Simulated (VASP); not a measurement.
LaBPd3, 5 atoms in the cell. The structure is cubic, space group Pm-3m (No. 221). Conventional cell: a = 4.083 Å, b = 4.083 Å, c = 4.083 Å, α = 90.00°, β = 90.00°, γ = 90.00°. Within 3.8 Å of La (site symmetry m-3m) lie 12 Pd at 2.89 Å and 8 B at 3.54 Å. B (site symmetry m-3m) has 6 Pd at 2.04 Å within 2.7 Å. Within 2.7 Å of Pd (site symmetry 4/mmm) lie 2 B at 2.04 Å. 

```yaml
Program: VASP 6.6.1
Task: single point
Functional: r2SCAN
Potentials_or_basis: VASP PAW PBE potentials, release 64 (La, B, Pd)
Cutoff: 520 eV
k_mesh: 6 × 6 × 6
Occupations: fermi-dirac, width 0.1 eV
Spin: no spin polarisation
Dipole_correction: no
Further_INCAR_settings: ALGO = Normal; EDIFF = 1e-06; NBANDS = 30
```

Potentials or basis: VASP PAW PBE potentials, release 64 (La, B, Pd).

Command:

```bash
$ cat potpaw_PBE.64/La/POTCAR potpaw_PBE.64/B/POTCAR potpaw_PBE.64/Pd/POTCAR > POTCAR
$ cp INCAR.step1 INCAR
$ mpirun -np 1 vasp_std > vasp.out
$ cp INCAR.step2 INCAR
$ mpirun -np 1 vasp_std > vasp.out
```

Hardware: 1 thread of Intel(R) Xeon(R) Processor (Emerald Rapids), with other jobs on the host.

Q: Estimate the wall time of this run.

A: Run time: 2.6 min on 1 thread of Intel(R) Xeon(R) Processor (Emerald Rapids) (shared host), peak memory 0.21 GiB. Counts: k points 20.
